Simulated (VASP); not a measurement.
# MgZn15O16: single point with PBEsol

MgZn15O16:

```
Zn Mg O
1.0
    12.93698    0.00000    0.00000
     0.00000   16.80563    0.00000
     0.00000    0.00000   10.40627
Zn Mg O
90 6 96
Direct
  0.12615 0.05338 0.24715
  0.12570 0.05462 0.75240
  0.00213 0.22235 0.24737
  0.00141 0.22186 0.74942
  0.37358 0.05348 0.24940
  0.37581 0.05629 0.74608
  0.24793 0.22449 0.24489
  0.12533 0.39071 0.25028
  0.12396 0.38846 0.74820
  0.00142 0.55625 0.25124
  0.00212 0.55637 0.74751
  0.62367 0.05451 0.24834
  0.62255 0.05618 0.74911
  0.49855 0.22138 0.24782
  0.49788 0.22207 0.74914
  0.37458 0.39022 0.25048
  0.37606 0.38913 0.74914
  0.25045 0.55518 0.24675
  0.25169 0.55571 0.75346
  0.12491 0.72231 0.25277
  0.12389 0.72231 0.74917
  0.99752 0.88896 0.24375
  0.99950 0.88820 0.74909
  0.87643 0.05516 0.24763
  0.87708 0.05612 0.74642
  0.75171 0.22210 0.25149
  0.75243 0.22285 0.75253
  0.62512 0.38792 0.24683
  0.62621 0.38724 0.75017
  0.49943 0.55437 0.24674
  0.50041 0.55458 0.74976
  0.37492 0.72361 0.25026
  0.37479 0.71987 0.74898
  0.25006 0.88770 0.74438
  0.87389 0.38944 0.24744
  0.87752 0.38907 0.74843
  0.75143 0.55525 0.24877
  0.75004 0.55529 0.74771
  0.62336 0.71918 0.74789
  0.50161 0.89050 0.25043
  0.49791 0.88977 0.75009
  0.87621 0.72243 0.74714
  0.75177 0.88603 0.25084
  0.75042 0.88940 0.74732
  0.99875 0.11187 0.49503
  0.99947 0.11192 0.99941
  0.24851 0.11096 0.00117
  0.12498 0.27780 0.49664
  0.12283 0.27935 0.00064
  0.99643 0.44709 0.50110
  0.99895 0.44533 0.00131
  0.49872 0.11248 0.49671
  0.50106 0.10908 0.99988
  0.37728 0.27651 0.50026
  0.37545 0.27610 0.99730
  0.24888 0.44444 0.50185
  0.24773 0.44558 0.00008
  0.12513 0.61221 0.50081
  0.12500 0.61150 0.99822
  0.00093 0.77629 0.49637
  0.99861 0.77636 0.99666
  0.75067 0.11128 0.49945
  0.62591 0.27905 0.50084
  0.62634 0.27737 0.00025
  0.50020 0.44466 0.49845
  0.49951 0.44600 0.99912
  0.37373 0.61358 0.49811
  0.37492 0.61294 0.99893
  0.25206 0.77834 0.50089
  0.24938 0.77657 0.99738
  0.12606 0.94586 0.49600
  0.12403 0.94724 0.99910
  0.87253 0.27913 0.49909
  0.87255 0.27828 0.99660
  0.75160 0.44502 0.49942
  0.75027 0.44372 0.00352
  0.62733 0.60956 0.50017
  0.62352 0.61035 0.99789
  0.50055 0.77723 0.49989
  0.50078 0.77603 0.99705
  0.37486 0.94248 0.49679
  0.37617 0.94615 0.00185
  0.87909 0.61280 0.49927
  0.87691 0.60943 0.00100
  0.75061 0.77623 0.49566
  0.74944 0.77909 0.99997
  0.63026 0.94679 0.49876
  0.62577 0.94636 0.00030
  0.87642 0.94494 0.49877
  0.87521 0.94417 0.99759
  0.24830 0.22192 0.74764
  0.25186 0.88761 0.24941
  0.62398 0.72216 0.24997
  0.87684 0.72230 0.24784
  0.25010 0.11192 0.49851
  0.75298 0.11395 0.99906
  0.00094 0.11203 0.18492
  0.99949 0.10931 0.68973
  0.24828 0.11156 0.19085
  0.24853 0.11021 0.69190
  0.12415 0.27638 0.18799
  0.12414 0.27716 0.68900
  0.99852 0.44325 0.18785
  0.99868 0.44295 0.68667
  0.50172 0.11259 0.19138
  0.49694 0.10995 0.69010
  0.37647 0.27857 0.18594
  0.37475 0.27920 0.68471
  0.25134 0.44352 0.19072
  0.24985 0.44449 0.68856
  0.12821 0.61240 0.18887
  0.12634 0.61081 0.68627
  0.00003 0.77711 0.19017
  0.00018 0.77536 0.68778
  0.74894 0.11125 0.18787
  0.75025 0.10827 0.69148
  0.62459 0.27469 0.18873
  0.62620 0.27720 0.69286
  0.49939 0.44586 0.19170
  0.49932 0.44624 0.68573
  0.37575 0.61093 0.18773
  0.37630 0.61109 0.68859
  0.24997 0.77719 0.19191
  0.24879 0.77848 0.68916
  0.12570 0.94367 0.18716
  0.12517 0.94300 0.68983
  0.87630 0.27893 0.19177
  0.87326 0.27891 0.68817
  0.75104 0.44596 0.18923
  0.74993 0.44448 0.68853
  0.62422 0.61092 0.19046
  0.62697 0.60966 0.69023
  0.50042 0.77777 0.19360
  0.49898 0.77767 0.69231
  0.37310 0.94505 0.18735
  0.37538 0.94308 0.68718
  0.87369 0.61010 0.18810
  0.87459 0.61247 0.69009
  0.74772 0.77875 0.19258
  0.74956 0.77902 0.68486
  0.62521 0.94534 0.19016
  0.62411 0.94209 0.68912
  0.87584 0.94413 0.18704
  0.87401 0.94550 0.69088
  0.12548 0.05512 0.43977
  0.12666 0.05458 0.93804
  0.00022 0.22179 0.43681
  0.00035 0.22074 0.93489
  0.37440 0.05473 0.43828
  0.37356 0.05554 0.93446
  0.25065 0.22174 0.43877
  0.25184 0.22377 0.93748
  0.12689 0.39014 0.44028
  0.12632 0.38818 0.93973
  0.99739 0.55533 0.43913
  0.99923 0.55531 0.93906
  0.62665 0.05515 0.43917
  0.62704 0.05465 0.93809
  0.50044 0.22184 0.43738
  0.49918 0.22293 0.94171
  0.37373 0.38793 0.43831
  0.37612 0.38847 0.93761
  0.24957 0.55651 0.43772
  0.24977 0.55604 0.94038
  0.12404 0.71917 0.43829
  0.12293 0.72296 0.93810
  0.00324 0.88901 0.44028
  0.99999 0.88887 0.93490
  0.87420 0.05697 0.44117
  0.87725 0.05724 0.94180
  0.74881 0.22371 0.43828
  0.75152 0.22306 0.93954
  0.62634 0.38822 0.44024
  0.62508 0.38936 0.93685
  0.50213 0.55592 0.43897
  0.50110 0.55458 0.94067
  0.37548 0.72281 0.44134
  0.37408 0.72107 0.94219
  0.25191 0.88870 0.43888
  0.25067 0.88771 0.94178
  0.87734 0.38666 0.44079
  0.87378 0.38836 0.93566
  0.74917 0.55474 0.44225
  0.74866 0.55386 0.94120
  0.62529 0.72164 0.43763
  0.62650 0.72196 0.94203
  0.49855 0.88619 0.43708
  0.49909 0.88833 0.94207
  0.87377 0.72216 0.43667
  0.87590 0.72083 0.93965
  0.75210 0.88866 0.44030
  0.74774 0.88857 0.94140
```

```
Program                : VASP 6.6.1
Task                   : single point
Functional             : PBEsol
Potentials or basis    : VASP PAW PBE potentials, release 64 (Zn, Mg, O)
Cutoff                 : 520 eV
k mesh                 : 1 × 1 × 1, shifted
Occupations            : fermi-dirac, width 0.05 eV
Spin                   : no spin polarisation
Dipole correction      : no
Further INCAR settings : LREAL = Auto; ALGO = Normal; EDIFF = 1e-07; NBANDS = 936
```

| Item | Value |
| --- | --- |
| Pressure | 1.2 GPa |
| Largest force | 0.856 eV/Å |
| Band gap on the k mesh | 2.72 eV |

Stress tensor (GPa, compression positive):
```
 0.72  0.16 -0.07
 0.16  1.51 -0.16
-0.07 -0.16  1.24
```

Levels at points of the mesh, in eV from the valence-band top:
| k point | band 830 | band 831 | band 832 | band 833 | band 834 | band 835 | band 836 | band 837 | band 838 | band 839 |
| --- | --- | --- | --- | --- | --- | --- | --- | --- | --- | --- |
| (0.50, 0.50, 0.50) | -0.06 | -0.04 | -0.02 | -0.01 | 0.00 | 2.72 | 2.75 | 2.79 | 2.80 | 2.84 |

Wall time 75 min on 8 MPI ranks on AMD EPYC 7R43 64-Core Processor (Zen 3), on a shared host, peak memory 0.57 GiB a rank.

Caveat: the k points lie up to 0.60 Å⁻¹ apart; the PAW data sets were made with another functional, which shifts forces and pressure a little; a shifted mesh leaves out Γ, where band edges can lie. A k mesh can miss the band edges.
